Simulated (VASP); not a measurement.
# ZrSe2: single point with PBE+D3(BJ)

Crystal: ZrSe2.

```xyz
3
Lattice="3.7361 0.0000 0.0000 -1.8681 3.2356 0.0000 0.0000 0.0000 6.0363" Properties=species:S:1:pos:R:3 pbc="T T T"
Zr    0.0000    0.0000    0.0000
Se    0.0000    2.1571    1.5990
Se    1.8681    1.0785    4.4373
```

| Quantity | Value |
| --- | --- |
| Program | VASP 6.6.1 |
| Task | single point |
| Functional | PBE |
| Dispersion | D3(BJ) |
| Potentials or basis | VASP PAW PBE potentials, release 64 (Zr_sv, Se) |
| Cutoff | 500 eV |
| k mesh | 12 × 12 × 6 |
| Occupations | gaussian, width 0.1 eV |
| Spin | no spin polarisation |

```json
{
  "Pressure": "0.1 GPa",
  "Largest force": "0.012 eV/Å",
  "Dispersion energy per atom": "-0.406 eV"
}
```

Forces on the atoms (eV/Å):
```
Zr   0.000  0.000  0.000
Se   0.000  0.000  0.012
Se   0.000  0.000 -0.012
```

Levels at points of the mesh, in eV from the Fermi level:
```
           k point  band 10  band 11  band 12  band 13  band 14  band 15
(0.00, 0.00, 0.00)    -0.10    -0.10     0.00     0.95     0.95     1.23
(0.50, 0.00, 0.00)    -2.58    -2.52    -1.55     0.26     2.53     2.95
(0.00, 0.00, 0.50)    -2.57    -0.37    -0.37     0.91     0.91     1.74
(0.50, 0.00, 0.50)    -2.82    -1.06    -1.05     0.02     2.53     2.92
```

Run time: 100 s on 1 thread of AMD EPYC 7R43 64-Core Processor (Zen 3), on a shared host, peak memory 0.24 GiB.

Caveat: pairwise dispersion overbinds metals, which lowers pressure and volume.
